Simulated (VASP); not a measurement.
A run of VASP 6.6.1 is set up as follows.

INCAR

```
SYSTEM = ReRh
PREC = Accurate ; ENCUT = 600
EDIFF = 1E-6 ; ISMEAR = 0
SIGMA = 0.1 ; LREAL = .FALSE.
LASPH = .TRUE. ; NELM = 60
ALGO = Fast ; ISIF = 3
LWAVE = .FALSE. ; LCHARG = .FALSE.
GGA = PE ; IBRION = 2
NSW = 100 ; EDIFFG = -0.01
```

File KPOINTS:

```
Automatic mesh
0
G
  12 12 8
  0 0 0
```

POSCAR

```
ReRh
1.0
    5.2386182402      0.0000000000      0.0000000000
   -2.6193091201      4.5367764768      0.0000000000
    0.0000000000      0.0000000000      4.4478172069
Re Rh
3 3
Direct
    0.5000000000      0.0000000000      0.0000000000
    0.5000000000      0.5000000000      0.0000000000
    0.0000000000      0.5000000000      0.0000000000
    0.0000000000      0.0000000000      0.0000000000
    0.3333333333      0.6666666667      0.5000000000
    0.6666666667      0.3333333333      0.5000000000
```

Potentials or basis: VASP PAW PBE potentials, release 64 (Re, Rh_pv).

Launch:

```bash
$ cat potpaw_PBE.64/Re/POTCAR potpaw_PBE.64/Rh_pv/POTCAR > POTCAR
$ mpirun -np 1 vasp_std > vasp.out
```

Task: Predict the relaxed cell.

Result: a = 5.240 Å, b = 5.240 Å, c = 4.449 Å, α = 90.00°, β = 90.00°, γ = 120.00°.

Task: Predict the space group after relaxing (to 0.1 Å).

Result: P6/mmm (No. 191).

Task: Estimate the relaxed volume.

Result: 17.63 Å³/atom.

Final structure:
```yaml
crystal:
  lattice:
    - [5.23969, 0.00000, 0.00000]
    - [-2.61984, 4.53770, 0.00000]
    - [0.00000, 0.00000, 4.44861]
  atoms:
    - { symbol: Re, position: [0.50000, 0.00000, 0.00000] }
    - { symbol: Re, position: [0.50000, 0.50000, 0.00000] }
    - { symbol: Re, position: [0.00000, 0.50000, 0.00000] }
    - { symbol: Rh, position: [0.00000, 0.00000, 0.00000] }
    - { symbol: Rh, position: [0.33333, 0.66667, 0.50000] }
    - { symbol: Rh, position: [0.66667, 0.33333, 0.50000] }
```

Time and hardware: the PBE cell relaxation behind this (6 atoms in its input) needed 57 min of wall time on one MPI rank of virtual AMD Turin. The host was shared with other jobs, which can slow a run.
